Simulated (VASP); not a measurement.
# WS2 (v_hb.a) in VASP: single point with PBEsol+D3(BJ)

Aim: the single point of WS2 (v_hb.a) with PBEsol+D3(BJ).

Program: VASP 6.6.1. These are calculated values, not measurements. Logs are shortened: lines on timing, memory, paths and dates and some standing lists are left out, and cuts for length are marked.

## (1) The cell of the first run

The cell holds a slab with vacuum, 3 atoms: a = 3.181 Å, b = 3.181 Å, c = 24.540 Å, α = 90.00°, β = 90.00°, γ = 120.00°.

## (2) Single point, PBEsol+D3(BJ)

The input, INCAR:

```
  ALGO = Normal
  DIPOL = 0.5 0.5 0.379
  EDIFF = 1E-6
  ENCUT = 400
  GGA = PS
  GGA_COMPAT = F
  IDIPOL = 3
  ISIF = 2
  ISMEAR = 0
  IVDW = 12
  LASPH = T
  LCHARG = F
  LDIPOL = T
  LREAL = F
  LWAVE = F
  NBANDS = 20
  NELM = 120
  NELMDL = -8
  PREC = Accurate
  SIGMA = 0.04
```

The input, KPOINTS:

```
k-points
0
Gamma
  12 12 1
```

The input, POSCAR:

```
WS2
1.0
    3.1812229989      0.0000000000      0.0000000000
   -1.5906114995      2.7550199321      0.0000000000
    0.0000000000      0.0000000000     24.5400000000
S W
2 1
Direct
    0.6666666667      0.3333333333      0.3162633790
    0.6666666667      0.3333333333      0.4424800482
    0.3333333333      0.6666666667      0.3794966083
```

Potentials or basis: VASP PAW PBE potentials, release 64 (S, W_sv).

Launch:

```bash
cat potpaw_PBE.64/S/POTCAR potpaw_PBE.64/W_sv/POTCAR > POTCAR
mpirun -np 1 vasp_std > vasp.out
```

OUTCAR:

```text
EDIFF = 1E-6
   ENCUT = 400
   GGA = PS
   ISIF = 2
   ISMEAR = 0
   IVDW = 12
   LASPH = T
   LREAL = F
   NELM = 120
   NELMDL = -8
   PREC = Accurate
 IVDW          = 12

 ion  position               nearest neighbor table
   1  0.667  0.333  0.316-   3 2.40   3 2.40   3 2.40
   2  0.667  0.333  0.442-   3 2.40   3 2.40   3 2.40
   3  0.333  0.667  0.379-   2 2.40   2 2.40   2 2.40   1 2.40   1 2.40   1 2.40

  LATTYP: Found a hexagonal cell.
 ALAT       =     3.1812229989
 C/A-ratio  =     7.7140143927

  Lattice vectors:

 A1 = (   3.1812229989,   0.0000000000,   0.0000000000)
 A2 = (  -1.5906114995,   2.7550199321,   0.0000000000)
 A3 = (   0.0000000000,   0.0000000000,  24.5400000000)

Analysis of symmetry for initial positions (statically):
=====================================================================
 Subroutine PRICEL returns:
 Original cell was already a primitive cell.

 Routine SETGRP: Setting up the symmetry group for a
 hexagonal supercell.

 Subroutine GETGRP returns: Found  6 space group operations
 (whereof  6 operations were pure point group operations)
 out of a pool of 24 trial point group operations.

The static configuration has the point symmetry C_3v.

Analysis of symmetry for dynamics (positions and initial velocities):
=====================================================================
 Subroutine PRICEL returns:
 Original cell was already a primitive cell.

 Routine SETGRP: Setting up the symmetry group for a
 hexagonal supercell.

 Subroutine GETGRP returns: Found  6 space group operations
 (whereof  6 operations were pure point group operations)
 out of a pool of 24 trial point group operations.

The dynamic configuration has the point symmetry C_3v.

 Subroutine INISYM returns: Found  6 space group operations
 (whereof  6 operations are pure point group operations),
 and found     1 'primitive' translations

----------------------------------------------------------------------------------------

                                     Primitive cell

  volume of cell :     215.0767

  direct lattice vectors                    reciprocal lattice vectors
     3.181222999  0.000000000  0.000000000     0.314344515  0.181486890  0.000000000
    -1.590611500  2.755019932  0.000000000     0.000000000  0.362973780  0.000000000
     0.000000000  0.000000000 24.540000000     0.000000000  0.000000000  0.040749796

  length of vectors
     3.181222999  3.181222999 24.540000000     0.362973780  0.362973780  0.040749796

  position of ions in fractional coordinates (direct lattice)
     0.666666667  0.333333333  0.316263379
     0.666666667  0.333333333  0.442480048
     0.333333333  0.666666667  0.379496608

  ion indices of the primitive-cell ions
   primitive index   ion index
                 1           1
                 2           2
                 3           3

----------------------------------------------------------------------------------------

 KPOINTS: k-points

Automatic generation of k-mesh.
 Grid dimensions read from file:
 generate k-points for:   12   12    1

 Generating k-lattice:

  Cartesian coordinates                     Fractional coordinates (reciprocal lattice)
     0.026195376  0.015123908  0.000000000     0.083333333  0.000000000  0.000000000
     0.000000000  0.030247815  0.000000000     0.000000000  0.083333333  0.000000000
     0.000000000  0.000000000  0.040749796     0.000000000  0.000000000  1.000000000

  Length of vectors
     0.030247815  0.030247815  0.040749796

  Shift w.r.t. Gamma in fractional coordinates (k-lattice)
     0.000000000  0.000000000  0.000000000

 Subroutine IBZKPT returns following result:
 ===========================================

 Found     19 irreducible k-points:

 Following reciprocal coordinates:
            Coordinates               Weight
  0.000000  0.000000  0.000000      1.000000
  0.083333  0.000000  0.000000      6.000000
  0.166667  0.000000  0.000000      6.000000
  0.250000  0.000000  0.000000      6.000000
  0.333333  0.000000  0.000000      6.000000
  0.416667  0.000000  0.000000      6.000000
[... 11 lines left out ...]
  0.333333  0.250000  0.000000     12.000000
  0.333333  0.333333  0.000000      2.000000
   k-points           NKPTS =     19   k-points in BZ     NKDIM =     19   number of bands    NBANDS=     20
   number of dos      NEDOS =    301   number of ions     NIONS =      3
   total plane-waves  NPLWV =  92160
   dimension x,y,z NGX =    24 NGY =   24 NGZ =  160
   dimension x,y,z NGXF=    48 NGYF=   48 NGZF=  320
   ions per type =               2   1
   NGX,Y,Z   is equivalent  to a cutoff of  12.54, 12.54, 10.84 a.u.
   NGXF,Y,Z  is equivalent  to a cutoff of  25.08, 25.08, 21.68 a.u.
 SYSTEM =  unknown system
   PREC   = accura    normal or accurate (medium, high low for compatibility)
   ISTART =      0    job   : 0-new  1-cont  2-samecut
   ICHARG =      2    charge: 1-file 2-atom 10-const
   ISPIN  =      1    spin polarized calculation?
   LNONCOLLINEAR =      F non collinear calculations
   LSORBIT =      F    spin-orbit coupling
   LASPH  =      T    aspherical Exc in radial PAW
   ENCUT  =  400.0 eV  29.40 Ry    5.42 a.u.   5.19  5.19 40.02*2*pi/ulx,y,z
   NELM   =    120;   NELMIN=  2; NELMDL= -8     # of ELM steps
   EDIFF  = 0.1E-05   stopping-criterion for ELM
   LREAL  =      F    real-space projection
   EDIFFG = 0.1E-04   stopping-criterion for IOM
   NSW    =      0    number of steps for IOM
   IBRION =     -1    ionic relax: 0-MD 1-quasi-New 2-CG
   NFREE  =      0    steps in history (QN), initial steepest desc. (CG)
   ISIF   =      2    stress and relaxation
   ISYM   =      2    0-nonsym 1-usesym 2-fastsym
   POTIM  = 0.5000    time-step for ionic-motion
   TEBEG  =    0.0;   TEEND  =   0.0 temperature during run
   PSTRESS=    0.0 pullay stress
   NELECT =      26.0000    total number of electrons
   NUPDOWN=      -1.0000    fix difference up-down
   EMIN   =  10.00;   EMAX   =-10.00  energy-range for DOS
   EFERMI =   0.00;   METHOD = LEGACY
   ISMEAR =     0;   SIGMA  =   0.04  broadening in eV -4-tet -1-fermi 0-gaus
   EFERMI_NEDOS =   21; number of points for ismear=-14 and -15
   IALGO  =     38    algorithm
   IMIX   =      4    mixing-type and parameters
     AMIX     =   0.40;   BMIX     =  1.00
     AMIX_MAG =   1.60;   BMIX_MAG =  1.00
  volume/ion in A,a.u.               =      71.69       483.80
  Fermi-wavevector in a.u.,A,eV,Ry     =   0.809471  1.529679  8.915134  0.655244
  Thomas-Fermi vector in A             =   1.918468
   LORBIT       =      0    0 simple, 1 ext, 2 COOP (PROOUT), +10 PAW based schemes
   GGA     = PS    functional components
   LHFCALC =     F    Hartree Fock is set to
   AEXX    =    0.0000 exact exchange contribution
   IVDW    =    12    specifies the selected vdW correction
   LEPSILON=     F    determine dielectric tensor
   LRPA    =     F    only Hartree local field effects (RPA)
 non-spin polarized calculation
 Gauss-broadening in eV      SIGMA  =   0.04
  energy-cutoff  :      400.00
  volume of cell :      215.08
 maximum number of plane-waves:      3929
 NGX is ok and might be reduce to    24
   NGX = 11   NGY = 11   NGZ = 81

 dipolmoment           0.000000      0.000000     -0.000021 electrons x Angstroem

 number of electron      25.9999999 magnetization

 dipolmoment           0.000000      0.000000      0.000186 electrons x Angstroem

 Free energy of the ion-electron system (eV)
  ---------------------------------------------------
  ext. energy  EPLUGINS =         0.00000000
  ---------------------------------------------------
  free energy    TOTEN  =       -25.23511426 eV

  energy without entropy =      -25.23511426  energy(sigma->0) =      -25.23511426

 E-fermi :  -2.2280     XC(G=0):  -3.1618

 val. band max:       -2.6294120197   @ k =   0.0000   0.0000   0.0000
 cond. band min:      -0.9087140567   @ k =   0.3333   0.3333   0.0000
 fundamental gap:      1.7206979630
 Fermi energy:        -2.2279501492

 k-point     1 :       0.0000    0.0000    0.0000
  band No.  band energies     occupation
      1     -76.6024      2.00000
      2     -40.8544      2.00000
      3     -40.7024      2.00000
      4     -40.7024      2.00000
      5     -17.4700      2.00000
      6     -15.7385      2.00000
[... 12 lines left out ...]
     19       2.8190      0.00000
     20       2.9463      0.00000

 k-point     2 :       0.0833    0.0000    0.0000
  band No.  band energies     occupation
      1     -76.6012      2.00000
      2     -40.8502      2.00000
      3     -40.7258      2.00000
      4     -40.7079      2.00000
      5     -17.3535      2.00000
      6     -15.6979      2.00000
[... 12 lines left out ...]
     19       2.9563      0.00000
     20       3.2288      0.00000

 k-point     3 :       0.1667    0.0000    0.0000
  band No.  band energies     occupation
      1     -76.5981      2.00000
      2     -40.8387      2.00000
      3     -40.7892      2.00000
      4     -40.7226      2.00000
      5     -17.0220      2.00000
      6     -15.5828      2.00000
[... 12 lines left out ...]
     19       3.3554      0.00000
     20       3.7933      0.00000

 k-point     4 :       0.2500    0.0000    0.0000
  band No.  band energies     occupation
      1     -76.5938      2.00000
      2     -40.8746      2.00000
      3     -40.8229      2.00000
      4     -40.7427      2.00000
      5     -16.5299      2.00000
      6     -15.4139      2.00000
[... 12 lines left out ...]
     19       3.9747      0.00000
     20       4.4384      0.00000

 k-point     5 :       0.3333    0.0000    0.0000
  band No.  band energies     occupation
      1     -76.5896      2.00000
      2     -40.9588      2.00000
      3     -40.8070      2.00000
      4     -40.7627      2.00000
      5     -15.9737      2.00000
      6     -15.2285      2.00000
[... 12 lines left out ...]
     19       4.6363      0.00000
     20       4.7401      0.00000

 k-point     6 :       0.4167    0.0000    0.0000
  band No.  band energies     occupation
      1     -76.5864      2.00000
      2     -41.0196      2.00000
      3     -40.7954      2.00000
      4     -40.7773      2.00000
      5     -15.5052      2.00000
      6     -15.0796      2.00000
[... 12 lines left out ...]
     19       4.9105      0.00000
     20       5.0761      0.00000

 k-point     7 :       0.5000    0.0000    0.0000
  band No.  band energies     occupation
      1     -76.5853      2.00000
      2     -41.0417      2.00000
      3     -40.7912      2.00000
      4     -40.7827      2.00000
      5     -15.3150      2.00000
      6     -15.0217      2.00000
[... 12 lines left out ...]
     19       5.0109      0.00000
     20       5.3353      0.00000
[... 162 lines left out ...]
 k-point    15 :       0.3333    0.1667    0.0000
  band No.  band energies     occupation
      1     -76.5853      2.00000
      2     -40.9995      2.00000
      3     -40.8265      2.00000
      4     -40.7912      2.00000
      5     -15.3376      2.00000
      6     -15.0011      2.00000
[... 12 lines left out ...]
     19       5.6530      0.00000
     20       5.8619      0.00000

 k-point    16 :       0.4167    0.1667    0.0000
  band No.  band energies     occupation
      1     -76.5843      2.00000
      2     -41.0142      2.00000
      3     -40.8358      2.00000
      4     -40.7875      2.00000
      5     -15.1703      2.00000
      6     -14.9449      2.00000
[... 12 lines left out ...]
     19       6.0306      0.00000
     20       6.5978      0.00000

 k-point    17 :       0.2500    0.2500    0.0000
  band No.  band energies     occupation
      1     -76.5853      2.00000
      2     -40.9795      2.00000
      3     -40.8471      2.00000
      4     -40.7912      2.00000
      5     -15.3449      2.00000
      6     -14.9942      2.00000
[... 12 lines left out ...]
     19       5.4225      0.00000
     20       5.8758      0.00000

 k-point    18 :       0.3333    0.2500    0.0000
  band No.  band energies     occupation
      1     -76.5837      2.00000
      2     -40.9836      2.00000
      3     -40.8811      2.00000
      4     -40.7854      2.00000
      5     -15.0866      2.00000
      6     -14.8976      2.00000
[... 12 lines left out ...]
     19       5.1209      0.00000
     20       6.5040      0.00000

 k-point    19 :       0.3333    0.3333    0.0000
  band No.  band energies     occupation
      1     -76.5832      2.00000
      2     -40.9573      2.00000
      3     -40.9217      2.00000
      4     -40.7833      2.00000
      5     -14.9927      2.00000
      6     -14.8561      2.00000
[... 12 lines left out ...]
     19       4.4203      0.00000
     20       6.7031      0.00000

------------------------ aborting loop because EDIFF is reached ----------------------------------------

 vacuum level on the upper side and lower side of the slab       (xc-potential included)        -0.005        -0.009

 Edisp (eV)   -0.73163

 E8    (eV) :    -0.4931

  FORCE on cell =-STRESS in cart. coord.  units (eV):
  Direction    XX          YY          ZZ          XY          YZ          ZX
  --------------------------------------------------------------------------------------
  -------------------------------------------------------------------------------------
  Total      -1.68131    -1.68131     0.22403     0.00000    -0.00000     0.00000
  in kB     -12.52465   -12.52465     1.66888     0.00000    -0.00000     0.00000
  external pressure =       -7.79 kB  Pullay stress =        0.00 kB

 VOLUME and BASIS-vectors are now :
 -----------------------------------------------------------------------------
  energy-cutoff  :      400.00
  volume of cell :      215.08
      direct lattice vectors                 reciprocal lattice vectors
     3.181222999  0.000000000  0.000000000     0.314344515  0.181486890  0.000000000
    -1.590611500  2.755019932  0.000000000     0.000000000  0.362973780  0.000000000
     0.000000000  0.000000000 24.540000000     0.000000000  0.000000000  0.040749796

 POSITION                                       TOTAL-FORCE (eV/Angst)
 -----------------------------------------------------------------------------------
      1.59061      0.91834      7.76110        -0.000000      0.000000     -0.030857
      1.59061      0.91834     10.85846        -0.000000      0.000000      0.132417
     -0.00000      1.83668      9.31285         0.000000      0.000000     -0.101560
 -----------------------------------------------------------------------------------
    total drift:                                0.000000      0.000000      0.000025

  FREE ENERGIE OF THE ION-ELECTRON SYSTEM (eV)
  ---------------------------------------------------
  free  energy   TOTEN  =       -25.9667393025 eV

  energy  without entropy=      -25.9667393025  energy(sigma->0) =      -25.96673930

 vacuum level on the upper side and lower side of the slab         3.088         3.084
```

It took 1.9 min on 1 thread of Intel Xeon 6975P-C, shared host; peak memory 0.31 GiB.

Results:

| Property | Result |
| --- | --- |
| Free energy | -25.9667 eV |
| Largest force | 0.132 eV/Å |
| Band gap on the k mesh | 1.72 eV, indirect (least direct gap 1.77 eV) |
| Dispersion energy per atom | -0.244 eV |

Forces on the atoms (eV/Å):
```
S    0.000  0.000 -0.031
S    0.000  0.000  0.132
W    0.000  0.000 -0.102
```

Caveat: the PAW data sets were made with another functional, which shifts forces and pressure a little; spin-orbit coupling is left out, which moves the levels of the heavy elements.
